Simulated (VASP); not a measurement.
# MnHg (Pm-3m) in VASP: notebook

MnHg is run at these levels: PBE; tasks: single point.

Everything below comes from runs of VASP 6.6.1. Logs are shortened: lines on timing, memory, paths and dates and some standing lists are left out, and cuts for length are marked.

## Step 1: The cell of the first run

It takes space group Pm-3m (No. 221, cubic). The conventional cell has a = 3.259 Å, b = 3.259 Å, c = 3.259 Å, α = 90.00°, β = 90.00°, γ = 90.00°. Mn (site symmetry m-3m) has 8 Hg at 2.82 Å and 6 Mn at 3.26 Å within 3.7 Å. Hg (site symmetry m-3m) has 8 Mn at 2.82 Å and 6 Hg at 3.26 Å within 3.7 Å.

## Step 2: Single point, PBE (17.30 Å³/atom)

Input file INCAR:

```
SYSTEM = MnHg
PREC = Accurate ; ENCUT = 520
EDIFF = 1E-6 ; ISMEAR = -1
SIGMA = 0.1 ; LREAL = .False.
LASPH = .True. ; NELM = 60
ALGO = Normal ; ISIF = 2
LWAVE = .False. ; LCHARG = .False.
GGA = PE ; NBANDS = 20
```

Input file KPOINTS:

```
regular mesh
0
Gamma
  10 10 10
  0 0 0
```

Input file POSCAR:

```
MnHg
1.0
    3.2588027028      0.0000000000      0.0000000000
    0.0000000000      3.2588027028      0.0000000000
    0.0000000000      0.0000000000      3.2588027028
Mn Hg
1 1
Direct
    0.5000000000      0.5000000000      0.5000000000
    0.0000000000      0.0000000000      0.0000000000
```

Potentials or basis: VASP PAW PBE potentials, release 64 (Mn_pv, Hg).

Command:

```
cat potpaw_PBE.64/Mn_pv/POTCAR potpaw_PBE.64/Hg/POTCAR > POTCAR
mpirun -np 1 vasp_std > vasp.out
```

OUTCAR:

```text
SYSTEM = MnHg
   PREC = Accurate
   ENCUT = 520
   EDIFF = 1E-6
   ISMEAR = -1
   LREAL = .False.
   LASPH = .True.
   NELM = 60
   ISIF = 2
   GGA = PE

 ion  position               nearest neighbor table
   1  0.500  0.500  0.500-   2 2.82   2 2.82   2 2.82   2 2.82   2 2.82   2 2.82   2 2.82   2 2.82

   2  0.000  0.000  0.000-   1 2.82   1 2.82   1 2.82   1 2.82   1 2.82   1 2.82   1 2.82   1 2.82

  LATTYP: Found a simple cubic cell.
 ALAT       =     3.2588027028

  Lattice vectors:

 A1 = (   3.2588027028,   0.0000000000,   0.0000000000)
 A2 = (   0.0000000000,   3.2588027028,   0.0000000000)
 A3 = (   0.0000000000,   0.0000000000,   3.2588027028)

Analysis of symmetry for initial positions (statically):
=====================================================================
 Subroutine PRICEL returns:
 Original cell was already a primitive cell.

 Routine SETGRP: Setting up the symmetry group for a
 simple cubic supercell.

 Subroutine GETGRP returns: Found 48 space group operations
 (whereof 48 operations were pure point group operations)
 out of a pool of 48 trial point group operations.

The static configuration has the point symmetry O_h .

Analysis of symmetry for dynamics (positions and initial velocities):
=====================================================================
 Subroutine PRICEL returns:
 Original cell was already a primitive cell.

 Routine SETGRP: Setting up the symmetry group for a
 simple cubic supercell.

 Subroutine GETGRP returns: Found 48 space group operations
 (whereof 48 operations were pure point group operations)
 out of a pool of 48 trial point group operations.

The dynamic configuration has the point symmetry O_h .

 Subroutine INISYM returns: Found 48 space group operations
 (whereof 48 operations are pure point group operations),
 and found     1 'primitive' translations

----------------------------------------------------------------------------------------

                                     Primitive cell

  volume of cell :      34.6078

  direct lattice vectors                    reciprocal lattice vectors
     3.258802703  0.000000000  0.000000000     0.306861167  0.000000000  0.000000000
     0.000000000  3.258802703  0.000000000     0.000000000  0.306861167  0.000000000
     0.000000000  0.000000000  3.258802703     0.000000000  0.000000000  0.306861167

  length of vectors
     3.258802703  3.258802703  3.258802703     0.306861167  0.306861167  0.306861167

  position of ions in fractional coordinates (direct lattice)
     0.500000000  0.500000000  0.500000000
     0.000000000  0.000000000  0.000000000

  ion indices of the primitive-cell ions
   primitive index   ion index
                 1           1
                 2           2

----------------------------------------------------------------------------------------

 KPOINTS: regular mesh

Automatic generation of k-mesh.
 Grid dimensions read from file:
 generate k-points for:   10   10   10

 Generating k-lattice:

  Cartesian coordinates                     Fractional coordinates (reciprocal lattice)
     0.030686117  0.000000000  0.000000000     0.100000000  0.000000000  0.000000000
     0.000000000  0.030686117  0.000000000     0.000000000  0.100000000  0.000000000
     0.000000000  0.000000000  0.030686117     0.000000000  0.000000000  0.100000000

  Length of vectors
     0.030686117  0.030686117  0.030686117

  Shift w.r.t. Gamma in fractional coordinates (k-lattice)
     0.000000000  0.000000000  0.000000000

 Subroutine IBZKPT returns following result:
 ===========================================

 Found     56 irreducible k-points:

 Following reciprocal coordinates:
            Coordinates               Weight
  0.000000  0.000000  0.000000      1.000000
  0.100000  0.000000  0.000000      6.000000
  0.200000  0.000000  0.000000      6.000000
  0.300000  0.000000  0.000000      6.000000
  0.400000  0.000000  0.000000      6.000000
  0.500000  0.000000  0.000000      3.000000
[... 16 lines left out ...]
  0.200000  0.100000  0.100000     24.000000
  0.300000  0.100000  0.100000     24.000000
 [... further k-points ...]
   k-points           NKPTS =     56   k-points in BZ     NKDIM =     56   number of bands    NBANDS=     20
   number of dos      NEDOS =    301   number of ions     NIONS =      2
   total plane-waves  NPLWV =  13824
   dimension x,y,z NGX =    24 NGY =   24 NGZ =   24
   dimension x,y,z NGXF=    48 NGYF=   48 NGZF=   48
   ions per type =               1   1
   NGX,Y,Z   is equivalent  to a cutoff of  12.24, 12.24, 12.24 a.u.
   NGXF,Y,Z  is equivalent  to a cutoff of  24.49, 24.49, 24.49 a.u.
 SYSTEM =  MnHg
   PREC   = accura    normal or accurate (medium, high low for compatibility)
   ISTART =      0    job   : 0-new  1-cont  2-samecut
   ICHARG =      2    charge: 1-file 2-atom 10-const
   ISPIN  =      1    spin polarized calculation?
   LNONCOLLINEAR =      F non collinear calculations
   LSORBIT =      F    spin-orbit coupling
   LASPH  =      T    aspherical Exc in radial PAW
   ENCUT  =  520.0 eV  38.22 Ry    6.18 a.u.   6.06  6.06  6.06*2*pi/ulx,y,z
   NELM   =     60;   NELMIN=  2; NELMDL= -5     # of ELM steps
   EDIFF  = 0.1E-05   stopping-criterion for ELM
   LREAL  =      F    real-space projection
   EDIFFG = 0.1E-04   stopping-criterion for IOM
   NSW    =      0    number of steps for IOM
   IBRION =     -1    ionic relax: 0-MD 1-quasi-New 2-CG
   NFREE  =      0    steps in history (QN), initial steepest desc. (CG)
   ISIF   =      2    stress and relaxation
   ISYM   =      2    0-nonsym 1-usesym 2-fastsym
   POTIM  = 0.5000    time-step for ionic-motion
   TEBEG  =    0.0;   TEEND  =   0.0 temperature during run
   PSTRESS=    0.0 pullay stress
   NELECT =      25.0000    total number of electrons
   NUPDOWN=      -1.0000    fix difference up-down
   EMIN   =  10.00;   EMAX   =-10.00  energy-range for DOS
   EFERMI =   0.00;   METHOD = LEGACY
   ISMEAR =    -1;   SIGMA  =   0.10  broadening in eV -4-tet -1-fermi 0-gaus
   EFERMI_NEDOS =   21; number of points for ismear=-14 and -15
   IALGO  =     38    algorithm
   IMIX   =      4    mixing-type and parameters
     AMIX     =   0.40;   BMIX     =  1.00
     AMIX_MAG =   1.60;   BMIX_MAG =  1.00
  volume/ion in A,a.u.               =      17.30       116.77
  Fermi-wavevector in a.u.,A,eV,Ry     =   1.468915  2.775847 29.357458  2.157712
  Thomas-Fermi vector in A             =   2.584356
   LORBIT       =      0    0 simple, 1 ext, 2 COOP (PROOUT), +10 PAW based schemes
   GGA     = PE    functional components
   LHFCALC =     F    Hartree Fock is set to
   AEXX    =    0.0000 exact exchange contribution
   IVDW    =     0    specifies the selected vdW correction
   LEPSILON=     F    determine dielectric tensor
   LRPA    =     F    only Hartree local field effects (RPA)
 non-spin polarized calculation
  energy-cutoff  :      520.00
  volume of cell :       34.61
 maximum number of plane-waves:       952
   NGX = 13   NGY = 13   NGZ = 13

 number of electron      25.0000017 magnetization

 Free energy of the ion-electron system (eV)
  ---------------------------------------------------
  ext. energy  EPLUGINS =         0.00000000
  ---------------------------------------------------
  free energy    TOTEN  =        -7.25257806 eV

  energy without entropy =       -7.08649409  energy(sigma->0) =       -7.16953608

 E-fermi :   5.2395     XC(G=0): -12.0114

 val. band max:        5.2355068172   @ k =   0.5000   0.2000   0.1000
 cond. band min:       5.2458889600   @ k =   0.3000   0.2000   0.2000
 fundamental gap:      0.0103821427
 Fermi energy:         5.2394871108

 k-point     1 :       0.0000    0.0000    0.0000
  band No.  band energies     occupation
      1     -42.3903      2.00000
      2     -42.3903      2.00000
      3     -42.3903      2.00000
      4      -3.9476      2.00000
      5      -2.6920      2.00000
      6      -2.6920      2.00000
[... 12 lines left out ...]
     19      17.9610      0.00000
     20      17.9610      0.00000

 k-point     2 :       0.1000    0.0000    0.0000
  band No.  band energies     occupation
      1     -42.3925      2.00000
      2     -42.3902      2.00000
      3     -42.3902      2.00000
      4      -3.7870      2.00000
      5      -2.6672      2.00000
      6      -2.6111      2.00000
[... 12 lines left out ...]
     19      17.9756      0.00000
     20      18.7760      0.00000

 k-point     3 :       0.2000    0.0000    0.0000
  band No.  band energies     occupation
      1     -42.3981      2.00000
      2     -42.3899      2.00000
      3     -42.3899      2.00000
      4      -3.3632      2.00000
      5      -2.6009      2.00000
      6      -2.3341      2.00000
[... 12 lines left out ...]
     19      18.0214      0.00000
     20      21.2047      0.00000

 k-point     4 :       0.3000    0.0000    0.0000
  band No.  band energies     occupation
      1     -42.4051      2.00000
      2     -42.3894      2.00000
      3     -42.3894      2.00000
      4      -2.9074      2.00000
      5      -2.5163      2.00000
      6      -1.6971      2.00000
[... 12 lines left out ...]
     19      18.0997      0.00000
     20      20.8189      0.00000

 k-point     5 :       0.4000    0.0000    0.0000
  band No.  band energies     occupation
      1     -42.4107      2.00000
      2     -42.3891      2.00000
      3     -42.3891      2.00000
      4      -2.6412      2.00000
      5      -2.4455      2.00000
      6      -1.7514      2.00000
[... 12 lines left out ...]
     19      18.1950      0.00000
     20      19.4363      0.00000
[... 353 lines left out ...]
      6      -1.8990      2.00000
[... 12 lines left out ...]
     19      18.1729      0.00000
     20      18.3942      0.00000

 k-point    22 :       0.1000    0.1000    0.1000
  band No.  band energies     occupation
      1     -42.3924      2.00000
      2     -42.3921      2.00000
      3     -42.3921      2.00000
      4      -3.4685      2.00000
      5      -2.5397      2.00000
      6      -2.5397      2.00000
[... 12 lines left out ...]
     19      18.9499      0.00000
     20      18.9499      0.00000

 k-point    23 :       0.2000    0.1000    0.1000
  band No.  band energies     occupation
      1     -42.3978      2.00000
      2     -42.3919      2.00000
      3     -42.3918      2.00000
      4      -3.0618      2.00000
      5      -2.4803      2.00000
      6      -2.2819      2.00000
[... 12 lines left out ...]
     19      18.9840      0.00000
     20      20.6035      0.00000

 k-point    24 :       0.3000    0.1000    0.1000
  band No.  band energies     occupation
      1     -42.4046      2.00000
      2     -42.3914      2.00000
      3     -42.3913      2.00000
      4      -2.6675      2.00000
      5      -2.4035      2.00000
      6      -1.9189      2.00000
[... 12 lines left out ...]
     19      18.5575      0.00000
     20      19.1057      0.00000

 [... further k-points ...]

------------------------ aborting loop because EDIFF is reached ----------------------------------------

  FORCE on cell =-STRESS in cart. coord.  units (eV):
  Direction    XX          YY          ZZ          XY          YZ          ZX
  --------------------------------------------------------------------------------------
  -------------------------------------------------------------------------------------
  Total       -2.1973394     -2.1973394     -2.1973394     -0.0000000      0.0000000     -0.0000000
  in kB     -101.7263661   -101.7263661   -101.7263661     -0.0000000      0.0000000     -0.0000000
  external PRESSURE =    -101.7263661 kB  Pullay stress =       0.0000000 kB

 VOLUME and BASIS-vectors are now :
 -----------------------------------------------------------------------------
  energy-cutoff  :      520.00
  volume of cell :       34.61
      direct lattice vectors                 reciprocal lattice vectors
     3.258802703  0.000000000  0.000000000     0.306861167  0.000000000  0.000000000
     0.000000000  3.258802703  0.000000000     0.000000000  0.306861167  0.000000000
     0.000000000  0.000000000  3.258802703     0.000000000  0.000000000  0.306861167

 POSITION                                       TOTAL-FORCE (eV/Angst)
 -----------------------------------------------------------------------------------
      1.62940      1.62940      1.62940         0.000000      0.000000      0.000000
      0.00000      0.00000      0.00000         0.000000      0.000000      0.000000
 -----------------------------------------------------------------------------------
    total drift:                                0.000000      0.000000     -0.000000

  FREE ENERGIE OF THE ION-ELECTRON SYSTEM (eV)
  ---------------------------------------------------
  free  energy   TOTEN  =        -7.2525780644 eV

  energy  without entropy=       -7.0864940894  energy(sigma->0) =       -7.16953608
```

Wall time 28 s (1 thread of Intel Xeon 8259CL, shared host); peak memory 0.17 GiB.

Results:

| Item | Value |
| --- | --- |
| Free energy | -7.2526 eV |
| Pressure | -10.2 GPa |
| Band gap on the k mesh | zero (an odd number of electrons rules out a gap without spin polarisation) |

Caveat: the cell stands under tension; spin-orbit coupling is left out, which moves the levels of the heavy elements; the run has no spin polarisation. Spin polarisation is off, so any magnetic state and its effect on volume and gap are missing.

## Step 3: Single point, PBE (17.30 Å³/atom)

Input file INCAR:

```
ALGO = Normal ; EDIFF = 1E-6
ENCUT = 520 ; GGA = PE
ISIF = 2 ; ISMEAR = -1
LASPH = True ; LCHARG = False
LREAL = False ; LWAVE = False
NBANDS = 20 ; NELM = 100
PREC = Accurate ; SIGMA = 0.1
```

Input file KPOINTS:

```
k-points
0
Gamma
  10 10 10
```

POSCAR is that of step 2.

Potentials or basis: VASP PAW PBE potentials, release 64 (Mn_pv, Hg).

Command:

```
cat potpaw_PBE.64/Mn_pv/POTCAR potpaw_PBE.64/Hg/POTCAR > POTCAR
mpirun -np 1 vasp_std > vasp.out
```

It took 22 s on 1 thread of Intel Xeon 8259CL, shared host; peak memory 0.17 GiB.

Results (log left out):

* Free energy: -7.2526 eV
* Pressure: -10.2 GPa
* Band gap on the k mesh: zero (an odd number of electrons rules out a gap without spin polarisation)

Levels at points of the mesh, in eV from the Fermi level:
```csv
k point,band 9,band 10,band 11,band 12,band 13,band 14,band 15,band 16
"(0.00, 0.00, 0.00)",-6.65,-0.73,-0.73,0.31,0.31,0.31,5.98,5.98
"(0.50, 0.00, 0.00)",-4.42,-4.28,-1.12,-0.58,-0.58,0.10,0.82,11.40
"(0.50, 0.50, 0.00)",-3.27,-0.92,-0.92,-0.47,0.23,0.23,0.52,2.60
"(0.50, 0.50, 0.50)",-2.03,-2.03,-2.03,0.55,0.55,1.26,5.57,5.57
```

Caveat: the cell stands under tension; spin-orbit coupling is left out, which moves the levels of the heavy elements; the run has no spin polarisation.
